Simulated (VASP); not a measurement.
# Re (P3_121) in VASP: relaxation of cell and atoms with PBE

Aim: the relaxation of cell and atoms of Re with PBE.

Everything below comes from runs of VASP 6.6.1. Logs are shortened: lines on timing, memory, paths and dates and some standing lists are left out, and cuts for length are marked.

### Step 1. The cell of the first run

It takes space group P3_121 (No. 152, trigonal). The conventional cell has a = 3.586 Å, b = 3.586 Å, c = 4.069 Å, α = 90.00°, β = 90.00°, γ = 120.00°. Within 2.6 Å of Re (site symmetry 2) lie 2 Re at 1.95 Å.

### Step 2. Relaxation of cell and atoms, PBE

INCAR

```
SYSTEM = Re
PREC = Accurate
ENCUT = 600
EDIFF = 1E-7
ISMEAR = 0
SIGMA = 0.1
LREAL = .False.
LASPH = .True.
NELM = 100
ALGO = Normal
ISIF = 3
LWAVE = .False.
LCHARG = .False.
GGA = PE
IBRION = 2
NSW = 90
EDIFFG = -0.04
```

KPOINTS

```
regular mesh
0
Gamma
  6 6 4
  0 0 0
```

POSCAR

```
Re
1.0
    3.5863920955      0.0000000000      0.0000000000
   -1.7931960478      3.1059066627      0.0000000000
    0.0000000000      0.0000000000      4.0688818864
Re
3
Direct
    0.2254000000      0.0000000000      0.3333333333
    0.0000000000      0.2254000000      0.6666666667
    0.7746000000      0.7746000000      0.0000000000
```

Potentials or basis: VASP PAW PBE potentials, release 64 (Re).

On the command line:

```console
> cat potpaw_PBE.64/Re/POTCAR > POTCAR
> mpirun -np 1 vasp_std > vasp.out
```

OUTCAR:

```text
SYSTEM = Re
   PREC = Accurate
   ENCUT = 600
   EDIFF = 1E-7
   ISMEAR = 0
   LREAL = .False.
   LASPH = .True.
   NELM = 100
   ISIF = 3
   GGA = PE
   IBRION = 2
   NSW = 90
   EDIFFG = -0.04

 ion  position               nearest neighbor table
   1  0.225  0.000  0.333-   3 1.95   2 1.95   3 2.82   3 2.82   2 2.82   2 2.82   2 3.05   3 3.05

   2  0.000  0.225  0.667-   3 1.95   1 1.95   3 2.82   3 2.82   1 2.82   1 2.82   1 3.05   3 3.05

   3  0.775  0.775  0.000-   1 1.95   2 1.95   2 2.82   1 2.82   1 2.82   2 2.82   1 3.05   2 3.05

  LATTYP: Found a hexagonal cell.
 ALAT       =     3.5863920955
 C/A-ratio  =     1.1345334749

  Lattice vectors:

 A1 = (   3.5863920955,   0.0000000000,   0.0000000000)
 A2 = (  -1.7931960478,   3.1059066627,   0.0000000000)
 A3 = (   0.0000000000,   0.0000000000,   4.0688818864)

Analysis of symmetry for initial positions (statically):
=====================================================================
 Subroutine PRICEL returns:
 Original cell was already a primitive cell.

 Routine SETGRP: Setting up the symmetry group for a
 hexagonal supercell.

 Subroutine GETGRP returns: Found  6 space group operations
 (whereof  2 operations were pure point group operations)
 out of a pool of 24 trial point group operations.

The static configuration has the point symmetry C_2 .
 The point group associated with its full space group is D_3 .

Analysis of symmetry for dynamics (positions and initial velocities):
=====================================================================
 Subroutine PRICEL returns:
 Original cell was already a primitive cell.

 Routine SETGRP: Setting up the symmetry group for a
 hexagonal supercell.

 Subroutine GETGRP returns: Found  6 space group operations
 (whereof  2 operations were pure point group operations)
 out of a pool of 24 trial point group operations.

The dynamic configuration has the point symmetry C_2 .
 The point group associated with its full space group is D_3 .

 Subroutine INISYM returns: Found  6 space group operations
 (whereof  2 operations are pure point group operations),
 and found     1 'primitive' translations

----------------------------------------------------------------------------------------

                                     Primitive cell

  volume of cell :      45.3233

  direct lattice vectors                    reciprocal lattice vectors
     3.586392095  0.000000000  0.000000000     0.278831754  0.160983588  0.000000000
    -1.793196048  3.105906663  0.000000000     0.000000000  0.321967177  0.000000000
     0.000000000  0.000000000  4.068881886     0.000000000  0.000000000  0.245767763
[... 90 lines left out ...]
   NFREE  =      1    steps in history (QN), initial steepest desc. (CG)
   ISIF   =      3    stress and relaxation
   ISYM   =      2    0-nonsym 1-usesym 2-fastsym
   POTIM  = 0.5000    time-step for ionic-motion
   TEBEG  =    0.0;   TEEND  =   0.0 temperature during run
   PSTRESS=    0.0 pullay stress
   NELECT =      21.0000    total number of electrons
   NUPDOWN=      -1.0000    fix difference up-down
   EMIN   =  10.00;   EMAX   =-10.00  energy-range for DOS
   EFERMI =   0.00;   METHOD = LEGACY
   ISMEAR =     0;   SIGMA  =   0.10  broadening in eV -4-tet -1-fermi 0-gaus
   EFERMI_NEDOS =   21; number of points for ismear=-14 and -15
   IALGO  =     38    algorithm
   IMIX   =      4    mixing-type and parameters
     AMIX     =   0.40;   BMIX     =  1.00
     AMIX_MAG =   1.60;   BMIX_MAG =  1.00
  volume/ion in A,a.u.               =      15.11       101.95
  Fermi-wavevector in a.u.,A,eV,Ry     =   1.266798  2.393902 21.834333  1.604778
  Thomas-Fermi vector in A             =   2.399980
   LORBIT       =      0    0 simple, 1 ext, 2 COOP (PROOUT), +10 PAW based schemes
   GGA     = PE    functional components
   LHFCALC =     F    Hartree Fock is set to
   AEXX    =    0.0000 exact exchange contribution
   IVDW    =     0    specifies the selected vdW correction
   LEPSILON=     F    determine dielectric tensor
   LRPA    =     F    only Hartree local field effects (RPA)
 conjugate gradient relaxation of ions
 non-spin polarized calculation
 Gauss-broadening in eV      SIGMA  =   0.10
  energy-cutoff  :      600.00
  volume of cell :       45.32
 maximum number of plane-waves:      1530
 NGX is ok and might be reduce to    30

--------------------------------------- Ionic step        1  -------------------------------------------

 number of electron      21.0000000 magnetization

 Free energy of the ion-electron system (eV)
  ---------------------------------------------------
  ext. energy  EPLUGINS =         0.00000000
  ---------------------------------------------------
  free energy    TOTEN  =       -23.87172487 eV

  energy without entropy =      -23.85877132  energy(sigma->0) =      -23.86524810

------------------------ aborting loop because EDIFF is reached ----------------------------------------

  FORCE on cell =-STRESS in cart. coord.  units (eV):
  Direction    XX          YY          ZZ          XY          YZ          ZX
  --------------------------------------------------------------------------------------
  -------------------------------------------------------------------------------------
  Total       27.9022356     27.9022356     46.2376132     -0.0000000      0.0000000      0.0000000
  in kB      986.3438275    986.3438275   1634.4992955     -0.0000000      0.0000000      0.0000000
  external PRESSURE =    1202.3956502 kB  Pullay stress =       0.0000000 kB
[... 1328 lines left out ...]
      1       0.2781      2.00000
      2       0.3709      2.00000
      3       0.3709      2.00000
      4       0.9993      2.00000
      5       0.9993      2.00000
      6       1.0194      2.00000
      7       1.3702      2.00000
      8       1.3702      2.00000
      9       1.7144      2.00000
     10       2.3202      2.00000
     11       2.3202      2.00000
     12       2.4733      2.00000
     13       4.3366      0.00000
     14       4.3469      0.00000

[... ionic steps 4 to 61 ...]

--------------------------------------- Ionic step       62  -------------------------------------------

 number of electron      21.0000002 magnetization

------------------------ aborting loop because EDIFF is reached ----------------------------------------
[... 69 lines left out ...]
--------------------------------------- Ionic step       64  -------------------------------------------

 number of electron      21.0000003 magnetization

 Free energy of the ion-electron system (eV)
  ---------------------------------------------------
  ext. energy  EPLUGINS =         0.00000000
  ---------------------------------------------------
  free energy    TOTEN  =       -36.27461272 eV

  energy without entropy =      -36.25962618  energy(sigma->0) =      -36.26711945

 E-fermi :   8.4470     XC(G=0): -13.5669

 val. band max:        8.4461952097   @ k =   0.3333   0.1667   0.5000
 cond. band min:       8.4696449976   @ k =   0.0000   0.3333   0.2500
 fundamental gap:      0.0234497879
 Fermi energy:         8.4469571722
[... 436 lines left out ...]
  FREE ENERGIE OF THE ION-ELECTRON SYSTEM (eV)
  ---------------------------------------------------
  free  energy   TOTEN  =       -36.2746127167 eV

  energy  without entropy=      -36.2596261763  energy(sigma->0) =      -36.26711945

 reached required accuracy - stopping structural energy minimisation
```

CONTCAR:

```text
Re
   1.00000000000000
     4.4719726843424175   -0.0000000000095160    0.0000000000000003
    -2.2359863422417963    3.8728419497783197   -0.0000000000000001
     0.0000000000000004    0.0000000000000004    2.6242686229462286
  Re
     3
Direct
     0.6666218020635674    0.9999999999994699    0.3333333332999970
     0.0000000000003346    0.6666218020652969    0.6666666667000030
     0.3333781979360980    0.3333781979352333    0.0000000000000000

  0.00000000E+00  0.00000000E+00  0.00000000E+00
  0.00000000E+00  0.00000000E+00  0.00000000E+00
  0.00000000E+00  0.00000000E+00  0.00000000E+00
```

Run time: 12 min. Hardware: 1 thread of AMD EPYC 9R45 (Zen 5), shared host; peak memory 0.18 GiB.

Results:

* Free energy: -36.2746 eV
* Relaxed volume: 15.15 Å³/atom
* Relaxed cell: a = 4.472 Å, b = 4.472 Å, c = 2.624 Å, α = 90.00°, β = 90.00°, γ = 120.00°
* Space group after relaxing (to 0.1 Å): R-3m (No. 166)
* Pressure after relaxing: -0.2 GPa
* Largest force after relaxing: 0.003 eV/Å
* Band gap on the k mesh: zero (an odd number of electrons rules out a gap without spin polarisation)

Forces in eV/Å, atoms in the order of the input:
```
Re   0.003  0.000  0.000
Re  -0.002  0.003  0.000
Re  -0.002 -0.003  0.000
```

Final structure:
```xyz
3
Lattice="4.4720 0.0000 0.0000 -2.2360 3.8728 0.0000 0.0000 0.0000 2.6243" Properties=species:S:1:pos:R:3 pbc="T T T"
Re    0.7451    3.8728    0.8748
Re   -1.4906    2.5817    1.7495
Re    0.7454    1.2911    0.0000
```

Levels at points of the mesh, in eV from the Fermi level:
```tsv
k point	band 6	band 7	band 8	band 9	band 10	band 11	band 12	band 13	band 14
(0.00, 0.00, 0.00)	-3.89	-3.88	-3.05	-2.45	-2.45	0.79	0.79	1.52	1.52
(0.50, 0.00, 0.00)	-3.94	-3.87	-3.87	-0.32	0.22	0.22	0.84	1.16	1.16
(0.00, 0.00, 0.50)	-4.60	-4.60	-4.60	0.96	0.97	0.97	0.97	3.09	3.09
(0.50, 0.00, 0.50)	-4.75	-3.08	-3.08	0.13	0.13	0.19	0.42	1.23	1.87
```

Caveat: the k points lie up to 0.60 Å⁻¹ apart in the final cell, too coarse for converged energies and pressures of a metal; a cell axis changed by over 15 % at a fixed basis, so the end point is rough; spin-orbit coupling is left out, which moves the levels of the heavy elements.

The gap in the log of VASP goes by the Fermi energy; the results here count the filled bands.